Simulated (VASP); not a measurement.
# Zn (P6_3/mmc) in VASP: further runs

Zn is run at these levels: LDA; tasks: single point.

All numbers are computed with VASP 6.6.1; they aren't measurements. Logs are shortened: lines on timing, memory, paths and dates and some standing lists are left out, and cuts for length are marked.

### 1 The cell of the first run

It takes space group P6_3/mmc (No. 194, hexagonal). The conventional cell has a = 2.549 Å, b = 2.549 Å, c = 4.862 Å, α = 90.00°, β = 90.00°, γ = 120.00°. Zn (site symmetry -6m2) has 12 Zn at 2.55 to 2.84 Å within 3.4 Å.

### 2 Single point, LDA

The input, INCAR:

```
PREC = Accurate
ENCUT = 520
EDIFF = 1E-7
ISMEAR = 0
SIGMA = 0.1
LREAL = F
LASPH = T
NELM = 100
ALGO = Fast
ISIF = 2
LWAVE = F
LCHARG = F
GGA = CA
NBANDS = 19
```

The input, KPOINTS:

```
Automatic mesh
0
Gamma
  15 15 8
```

The input, POSCAR:

```
Zn
1.0
    2.5489339311      0.0000000000      0.0000000000
   -1.2744669656      2.2074415369      0.0000000000
    0.0000000000      0.0000000000      4.8621587307
Zn
2
Direct
    0.3333333333      0.6666666667      0.2500000000
    0.6666666667      0.3333333333      0.7500000000
```

Potentials or basis: VASP PAW LDA potentials, release 64 (Zn).

Command:

```console
$ cat potpaw_LDA.64/Zn/POTCAR > POTCAR
$ mpirun -np 1 vasp_std > vasp.out
```

OUTCAR:

```text
PREC = Accurate
   ENCUT = 520
   EDIFF = 1E-7
   ISMEAR = 0
   LREAL = F
   LASPH = T
   NELM = 100
   ISIF = 2
   GGA = CA

 ion  position               nearest neighbor table
   1  0.333  0.667  0.250-   2 2.84   2 2.84   2 2.84   2 2.84   2 2.84   2 2.84
   2  0.667  0.333  0.750-   1 2.84   1 2.84   1 2.84   1 2.84   1 2.84   1 2.84

  LATTYP: Found a hexagonal cell.
 ALAT       =     2.5489339311
 C/A-ratio  =     1.9075263864

  Lattice vectors:

 A1 = (   2.5489339311,   0.0000000000,   0.0000000000)
 A2 = (  -1.2744669656,   2.2074415369,   0.0000000000)
 A3 = (   0.0000000000,   0.0000000000,   4.8621587307)

Analysis of symmetry for initial positions (statically):
=====================================================================
 Subroutine PRICEL returns:
 Original cell was already a primitive cell.

 Routine SETGRP: Setting up the symmetry group for a
 hexagonal supercell.

 Subroutine GETGRP returns: Found 24 space group operations
 (whereof 12 operations were pure point group operations)
 out of a pool of 24 trial point group operations.

The static configuration has the point symmetry D_3d.
 The point group associated with its full space group is D_6h.

Analysis of symmetry for dynamics (positions and initial velocities):
=====================================================================
 Subroutine PRICEL returns:
 Original cell was already a primitive cell.

 Routine SETGRP: Setting up the symmetry group for a
 hexagonal supercell.

 Subroutine GETGRP returns: Found 24 space group operations
 (whereof 12 operations were pure point group operations)
 out of a pool of 24 trial point group operations.

The dynamic configuration has the point symmetry D_3d.
 The point group associated with its full space group is D_6h.

 Subroutine INISYM returns: Found 24 space group operations
 (whereof 12 operations are pure point group operations),
 and found     1 'primitive' translations

----------------------------------------------------------------------------------------

                                     Primitive cell

  volume of cell :      27.3575

  direct lattice vectors                    reciprocal lattice vectors
     2.548933931  0.000000000  0.000000000     0.392320879  0.226506565  0.000000000
    -1.274466966  2.207441537  0.000000000     0.000000000  0.453013130  0.000000000
     0.000000000  0.000000000  4.862158731     0.000000000  0.000000000  0.205669962

  length of vectors
     2.548933931  2.548933931  4.862158731     0.453013130  0.453013130  0.205669962

  position of ions in fractional coordinates (direct lattice)
     0.333333333  0.666666667  0.250000000
     0.666666667  0.333333333  0.750000000

  ion indices of the primitive-cell ions
   primitive index   ion index
                 1           1
                 2           2

----------------------------------------------------------------------------------------

 KPOINTS: Automatic mesh

Automatic generation of k-mesh.
 Grid dimensions read from file:
 generate k-points for:   15   15    8

 Generating k-lattice:

  Cartesian coordinates                     Fractional coordinates (reciprocal lattice)
     0.026154725  0.015100438  0.000000000     0.066666667 -0.000000000  0.000000000
     0.000000000  0.030200875  0.000000000     0.000000000  0.066666667  0.000000000
     0.000000000  0.000000000  0.025708745     0.000000000  0.000000000  0.125000000

  Length of vectors
     0.030200875  0.030200875  0.025708745

  Shift w.r.t. Gamma in fractional coordinates (k-lattice)
     0.000000000  0.000000000  0.000000000

 Subroutine IBZKPT returns following result:
 ===========================================

 Found    135 irreducible k-points:

 Following reciprocal coordinates:
            Coordinates               Weight
  0.000000  0.000000  0.000000      1.000000
  0.066667 -0.000000  0.000000      6.000000
  0.133333 -0.000000  0.000000      6.000000
  0.200000 -0.000000  0.000000      6.000000
  0.266667 -0.000000  0.000000      6.000000
  0.333333  0.000000  0.000000      6.000000
[... 16 lines left out ...]
  0.333333  0.200000  0.000000     12.000000
  0.400000  0.200000  0.000000      6.000000
 [... further k-points ...]
   k-points           NKPTS =    135   k-points in BZ     NKDIM =    135   number of bands    NBANDS=     19
   number of dos      NEDOS =    301   number of ions     NIONS =      2
   total plane-waves  NPLWV =  14400
   dimension x,y,z NGX =    20 NGY =   20 NGZ =   36
   dimension x,y,z NGXF=    40 NGYF=   40 NGZF=   72
   ions per type =               2
   NGX,Y,Z   is equivalent  to a cutoff of  13.04, 13.04, 12.31 a.u.
   NGXF,Y,Z  is equivalent  to a cutoff of  26.09, 26.09, 24.62 a.u.
 SYSTEM =  unknown system
   PREC   = accura    normal or accurate (medium, high low for compatibility)
   ISTART =      0    job   : 0-new  1-cont  2-samecut
   ICHARG =      2    charge: 1-file 2-atom 10-const
   ISPIN  =      1    spin polarized calculation?
   LNONCOLLINEAR =      F non collinear calculations
   LSORBIT =      F    spin-orbit coupling
   LASPH  =      T    aspherical Exc in radial PAW
   ENCUT  =  520.0 eV  38.22 Ry    6.18 a.u.   4.74  4.74  9.04*2*pi/ulx,y,z
   NELM   =    100;   NELMIN=  2; NELMDL= -5     # of ELM steps
   EDIFF  = 0.1E-06   stopping-criterion for ELM
   LREAL  =      F    real-space projection
   EDIFFG = 0.1E-05   stopping-criterion for IOM
   NSW    =      0    number of steps for IOM
   IBRION =     -1    ionic relax: 0-MD 1-quasi-New 2-CG
   NFREE  =      0    steps in history (QN), initial steepest desc. (CG)
   ISIF   =      2    stress and relaxation
   ISYM   =      2    0-nonsym 1-usesym 2-fastsym
   POTIM  = 0.5000    time-step for ionic-motion
   TEBEG  =    0.0;   TEEND  =   0.0 temperature during run
   PSTRESS=    0.0 pullay stress
   NELECT =      24.0000    total number of electrons
   NUPDOWN=      -1.0000    fix difference up-down
   EMIN   =  10.00;   EMAX   =-10.00  energy-range for DOS
   EFERMI =   0.00;   METHOD = LEGACY
   ISMEAR =     0;   SIGMA  =   0.10  broadening in eV -4-tet -1-fermi 0-gaus
   EFERMI_NEDOS =   21; number of points for ismear=-14 and -15
   IALGO  =     68    algorithm
   IMIX   =      4    mixing-type and parameters
     AMIX     =   0.40;   BMIX     =  1.00
     AMIX_MAG =   1.60;   BMIX_MAG =  1.00
  volume/ion in A,a.u.               =      13.68        92.31
  Fermi-wavevector in a.u.,A,eV,Ry     =   1.567183  2.961546 33.416743  2.456061
  Thomas-Fermi vector in A             =   2.669400
   LORBIT       =      0    0 simple, 1 ext, 2 COOP (PROOUT), +10 PAW based schemes
   GGA     = CA    functional components
   LHFCALC =     F    Hartree Fock is set to
   AEXX    =    0.0000 exact exchange contribution
   IVDW    =     0    specifies the selected vdW correction
   LEPSILON=     F    determine dielectric tensor
   LRPA    =     F    only Hartree local field effects (RPA)
 non-spin polarized calculation
 RMM-DIIS sequential band-by-band and
 Gauss-broadening in eV      SIGMA  =   0.10
  energy-cutoff  :      520.00
  volume of cell :       27.36
 maximum number of plane-waves:       752
 NGX is ok and might be reduce to    20

 number of electron      23.9999995 magnetization

 Free energy of the ion-electron system (eV)
  ---------------------------------------------------
  ext. energy  EPLUGINS =         0.00000000
  ---------------------------------------------------
  free energy    TOTEN  =        -3.76010651 eV

  energy without entropy =       -3.75963695  energy(sigma->0) =       -3.75987173

 E-fermi :   3.6236     XC(G=0): -12.4536

 val. band max:        3.5375661920   @ k =   0.2667   0.2667   0.2500
 cond. band min:       3.6259249963   @ k =   0.0000   0.0000   0.2500
 fundamental gap:      0.0883588043
 Fermi energy:         3.6236339273

 k-point     1 :       0.0000    0.0000    0.0000
  band No.  band energies     occupation
      1      -7.6057      2.00000
      2      -5.5882      2.00000
      3      -4.7128      2.00000
      4      -4.3940      2.00000
      5      -4.3940      2.00000
      6      -4.3400      2.00000
[... 11 lines left out ...]
     18      24.3115      0.00000
     19      24.6828      0.00000

 k-point     2 :       0.0667   -0.0000    0.0000
  band No.  band energies     occupation
      1      -7.4607      2.00000
      2      -5.5154      2.00000
      3      -4.6935      2.00000
      4      -4.4128      2.00000
      5      -4.3590      2.00000
      6      -4.3552      2.00000
[... 11 lines left out ...]
     18      23.2315      0.00000
     19      25.8862      0.00000

 k-point     3 :       0.1333   -0.0000    0.0000
  band No.  band energies     occupation
      1      -7.0343      2.00000
      2      -5.3245      2.00000
      3      -4.6512      2.00000
      4      -4.4555      2.00000
      5      -4.3879      2.00000
      6      -4.2438      2.00000
[... 11 lines left out ...]
     18      22.0377      0.00000
     19      23.6845      0.00000

 k-point     4 :       0.2000   -0.0000    0.0000
  band No.  band energies     occupation
      1      -6.3685      2.00000
      2      -5.1196      2.00000
      3      -4.6112      2.00000
      4      -4.5015      2.00000
      5      -4.3705      2.00000
      6      -4.3090      2.00000
[... 11 lines left out ...]
     18      20.7386      0.00000
     19      21.0256      0.00000

 k-point     5 :       0.2667   -0.0000    0.0000
  band No.  band energies     occupation
      1      -5.6403      2.00000
      2      -5.0692      2.00000
      3      -4.6188      2.00000
      4      -4.5284      2.00000
      5      -4.4042      2.00000
      6      -4.1817      2.00000
[... 11 lines left out ...]
     18      20.3258      0.00000
     19      20.4454      0.00000

 k-point     6 :       0.3333    0.0000    0.0000
  band No.  band energies     occupation
      1      -5.2946      2.00000
      2      -5.1334      2.00000
      3      -4.8082      2.00000
      4      -4.3951      2.00000
      5      -4.2967      2.00000
      6      -4.1315      2.00000
[... 11 lines left out ...]
     18      19.9767      0.00000
     19      21.6061      0.00000

 k-point     7 :       0.4000   -0.0000    0.0000
  band No.  band energies     occupation
      1      -5.2817      2.00000
      2      -5.1944      2.00000
      3      -4.9326      2.00000
      4      -4.3858      2.00000
      5      -4.2741      2.00000
      6      -4.1444      2.00000
[... 11 lines left out ...]
     18      19.6587      0.00000
     19      20.8430      0.00000

 k-point     8 :       0.4667    0.0000    0.0000
  band No.  band energies     occupation
      1      -5.3156      2.00000
      2      -5.2274      2.00000
      3      -4.9935      2.00000
      4      -4.4344      2.00000
      5      -4.2082      2.00000
      6      -4.1658      2.00000
[... 256 lines left out ...]
 k-point    20 :       0.4000    0.1333    0.0000
  band No.  band energies     occupation
      1      -5.1437      2.00000
      2      -5.0316      2.00000
      3      -4.9382      2.00000
      4      -4.4183      2.00000
      5      -4.2399      2.00000
      6      -4.2011      2.00000
[... 11 lines left out ...]
     18      16.8712      0.00000
     19      18.1432      0.00000

 k-point    21 :       0.2000    0.2000    0.0000
  band No.  band energies     occupation
      1      -4.8340      2.00000
      2      -4.7606      2.00000
      3      -4.7555      2.00000
      4      -4.6937      2.00000
      5      -4.4478      2.00000
      6      -4.3614      2.00000
[... 11 lines left out ...]
     18      16.0833      0.00000
     19      17.3617      0.00000

 k-point    22 :       0.2667    0.2000    0.0000
  band No.  band energies     occupation
      1      -4.8754      2.00000
      2      -4.8329      2.00000
      3      -4.7863      2.00000
      4      -4.4105      2.00000
      5      -4.3921      2.00000
      6      -4.3134      2.00000
[... 11 lines left out ...]
     18      15.0155      0.00000
     19      16.3423      0.00000

 k-point    23 :       0.3333    0.2000    0.0000
  band No.  band energies     occupation
      1      -4.9412      2.00000
      2      -4.8716      2.00000
      3      -4.8214      2.00000
      4      -4.4184      2.00000
      5      -4.2750      2.00000
      6      -4.2446      2.00000
[... 11 lines left out ...]
     18      14.5699      0.00000
     19      15.9056      0.00000

 k-point    24 :       0.4000    0.2000    0.0000
  band No.  band energies     occupation
      1      -4.9656      2.00000
      2      -4.8835      2.00000
      3      -4.8367      2.00000
      4      -4.4048      2.00000
      5      -4.3241      2.00000
      6      -4.1925      2.00000
[... 11 lines left out ...]
     18      14.4194      0.00000
     19      15.7690      0.00000

 [... further k-points ...]

------------------------ aborting loop because EDIFF is reached ----------------------------------------

  FORCE on cell =-STRESS in cart. coord.  units (eV):
  Direction    XX          YY          ZZ          XY          YZ          ZX
  --------------------------------------------------------------------------------------
  -------------------------------------------------------------------------------------
  Total        0.1612729      0.1612729      0.0807569     -0.0000000      0.0000000      0.0000000
  in kB        9.4448504      9.4448504      4.7294787     -0.0000000      0.0000000      0.0000000
  external PRESSURE =       7.8730598 kB  Pullay stress =       0.0000000 kB

 VOLUME and BASIS-vectors are now :
 -----------------------------------------------------------------------------
  energy-cutoff  :      520.00
  volume of cell :       27.36
      direct lattice vectors                 reciprocal lattice vectors
     2.548933931  0.000000000  0.000000000     0.392320879  0.226506565  0.000000000
    -1.274466966  2.207441537  0.000000000     0.000000000  0.453013130  0.000000000
     0.000000000  0.000000000  4.862158731     0.000000000  0.000000000  0.205669962

 POSITION                                       TOTAL-FORCE (eV/Angst)
 -----------------------------------------------------------------------------------
     -0.00000      1.47163      1.21554         0.000000      0.000000      0.000000
      1.27447      0.73581      3.64662        -0.000000     -0.000000      0.000000
 -----------------------------------------------------------------------------------
    total drift:                               -0.000000      0.000000      0.000000

  FREE ENERGIE OF THE ION-ELECTRON SYSTEM (eV)
  ---------------------------------------------------
  free  energy   TOTEN  =        -3.7601065126 eV

  energy  without entropy=       -3.7596369451  energy(sigma->0) =       -3.75987173
```

Run time: 28 s. Hardware: 1 thread of Intel Xeon 6975P-C (Granite Rapids), shared host; peak memory 0.16 GiB.

Results:

| Property | Result |
| --- | --- |
| Free energy | -3.7601 eV |
| Pressure | 0.8 GPa |
| Band gap on the k mesh | zero (bands 12 and 13 overlap by 5.05 eV) |

Stress tensor (GPa, compression positive):
```
0.94 0.00 0.00
0.00 0.94 0.00
0.00 0.00 0.47
```

Levels at points of the mesh, in eV from the Fermi level:
```csv
k point,band 10,band 11,band 12,band 13,band 14,band 15
"(0.00, 0.00, 0.00)",-7.29,-7.29,-4.23,-3.26,13.62,17.72
"(0.00, 0.00, 0.50)",-7.38,-7.38,-7.38,4.44,4.44,20.76
```

### 3 Single point, LDA

This run uses another cell than the first one, of 13.62 Å³/atom.

The input, INCAR:

```
  PREC = Accurate
  ENCUT = 520
  EDIFF = 1E-7
  ISMEAR = -1
  SIGMA = 0.15
  LREAL = False
  LASPH = True
  NELM = 100
  ALGO = Normal
  ISIF = 2
  LWAVE = False
  LCHARG = False
  GGA = CA
  NBANDS = 19
```

The input, KPOINTS:

```
regular mesh
0
Gamma
  18 18 8
```

The input, POSCAR:

```
Zn
1.0
    2.5603922403      0.0000000000      0.0000000000
   -1.2801961202      2.2173647238      0.0000000000
    0.0000000000      0.0000000000      4.7986271887
Zn
2
Direct
    0.3333333333      0.6666666667      0.2500000000
    0.6666666667      0.3333333333      0.7500000000
```

Potentials or basis: VASP PAW LDA potentials, release 64 (Zn).

Command:

```console
$ cat potpaw_LDA.64/Zn/POTCAR > POTCAR
$ mpirun -np 1 vasp_std > vasp.out
```

Wall time 29 s (1 thread of Intel Xeon 6975P-C (Granite Rapids), shared host); peak memory 0.18 GiB.

The run converged. Its results:

```
Free energy            : -3.7691 eV
Pressure               : 0.7 GPa
Band gap on the k mesh : zero (bands 12 and 13 overlap by 4.85 eV)
```

Stress tensor (GPa, compression positive):
```
0.89 0.00 0.00
0.00 0.89 0.00
0.00 0.00 0.47
```

Levels at points of the mesh, in eV from the Fermi level:
```tsv
k point	band 9	band 10	band 11	band 12	band 13	band 14	band 15	band 16
(0.00, 0.00, 0.00)	-7.65	-7.41	-7.41	-4.29	-3.17	14.16	18.15	18.94
(0.50, 0.00, 0.00)	-7.19	-7.17	-3.21	-2.27	2.74	3.59	4.60	5.97
(0.00, 0.00, 0.50)	-7.51	-7.51	-7.51	-7.51	4.68	4.68	20.34	20.34
(0.50, 0.00, 0.50)	-7.18	-7.18	-2.25	-2.25	0.32	0.32	10.62	10.62
```

The gap in the log of VASP goes by the Fermi energy; the results here count the filled bands.